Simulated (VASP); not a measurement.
Here is a VASP 6.6.1 calculation.

INCAR

```
ALGO = Normal
EDIFF = 1E-6
ENCUT = 1000
GGA = PE
GGA_COMPAT = False
ISIF = 2
ISMEAR = -1
IVDW = 12
LASPH = True
LCHARG = True
LELF = True
LREAL = False
LVHAR = True
LWAVE = False
NBANDS = 42
NELM = 120
PREC = Accurate
SIGMA = 0.05
```

Contents of KPOINTS:

```
k-points
0
Gamma
  1 1 1
```

File POSCAR:

```
N
1.0
    6.8358080000      0.0000000000      0.0000000000
    0.0000000000      6.8358080000      0.0000000000
    0.0000000000      0.0000000000      6.8358080000
N
12
Direct
    0.9606472271      0.8168895323      0.1244329858
    0.8815929295      0.9389965312      0.1929983990
    0.0152725179      0.9225829631      0.5980712156
   -0.0828870559      0.9662793338      0.7226651187
    0.0322858688      0.3682666336      0.8729033934
   -0.0653470665      0.3262525805      0.9983018833
    0.2686441749      0.4007426774      0.3661161928
    0.2063691666      0.2526987300      0.3508436750
    0.4833225275      0.6563232905      0.0348020307
    0.3699928377      0.7391664599      0.1246670474
    0.4404307435      0.2266447507      0.8560070733
    0.4476281370      0.0740366025      0.7936589208
```

Potentials or basis: VASP PAW PBE potentials, release 64 (N_h).

Command:

```sh
$ cat potpaw_PBE.64/N_h/POTCAR > POTCAR
$ mpirun -np 1 vasp_gam > vasp.out
```

(1) What does it give for the largest force?

(2) What does it give for the dispersion energy per atom?

Results:

(1) 4.721 eV/Å.

(2) -0.048 eV.

Caveat: the k points lie up to 0.92 Å⁻¹ apart, too coarse for converged energies, forces and pressures; the atoms stand as in a frame of molecular dynamics.

The PBE+D3(BJ) single point behind this (12 atoms in its input) took 77 s of wall time on one MPI rank of Intel Xeon Platinum 8488C (Sapphire Rapids). The host was shared with other jobs, which can slow a run.
